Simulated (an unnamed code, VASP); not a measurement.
## Two plane-wave programs on Co

```
Co
1.0
     0.00000    1.76017    1.76017
     1.76017    0.00000    1.76017
     1.76017    1.76017    0.00000
Co
1
Cartesian
  0.0000 0.0000 0.0000
```

Alike in both runs: functional PBE; k mesh 20 × 20 × 20; occupations gaussian, width 0.1 eV; collinear spin.

The unnamed code relaxed the structure, and its values are those at the end. VASP's run is a single point on that final structure, the one shown.

|  | VASP | unnamed code |
| --- | --- | --- |
| version | VASP 6.6.1 | unnamed code |
| potentials or method | VASP PAW PBE potentials, release 64 (Co) | scalar-relativistic, plane waves, PAW |
| plane-wave cutoff (eV) | 520 | 420 |
| valence electrons in the cell | 9 | 17 |

|  | VASP | unnamed code | unnamed code less VASP |
| --- | --- | --- | --- |
| gap on the k mesh at the Fermi level (eV) | none | none | - |
| pressure (GPa) | -0.8 | 0.0 | +0.74 |
| net moment per atom (μB) | 1.64 | 1.64 | +0.009 |
| size of the moment on the site where the two differ most (μB) | 1.65 | 1.71 | +0.059 |

Site moments also hang on the region over which each program counts them. A gap of «none» marks a metal or a gap that the smearing closes. The functional is the same, so the differences come from potentials, cutoffs and numerics. VASP's potentials hold 9 valence electrons a cell and the unnamed code's 17, so a difference there can come from the potentials and not from the codes.

Cost of the runs:

|  | unnamed code | VASP |
| --- | --- | --- |
| wall time | 7.8 s | not given |
| run on | 4 threads | 1 core |
| processor | Intel Xeon Platinum 8488C (Sapphire Rapids) | AMD EPYC 7R13 (Zen 3) |
| launch command | `dft run input.yaml --threads 4 --pin off --max-ram 11264MiB --backend cpu --events-out ev --progress --plain --runs-dir out` | `mpirun -np 1 vasp_std > vasp.out` |

Each time is that of a single run on a shared host, so it is rough. The unnamed code's time covers its whole relaxation, of 5 steps. The unnamed code was a development build.
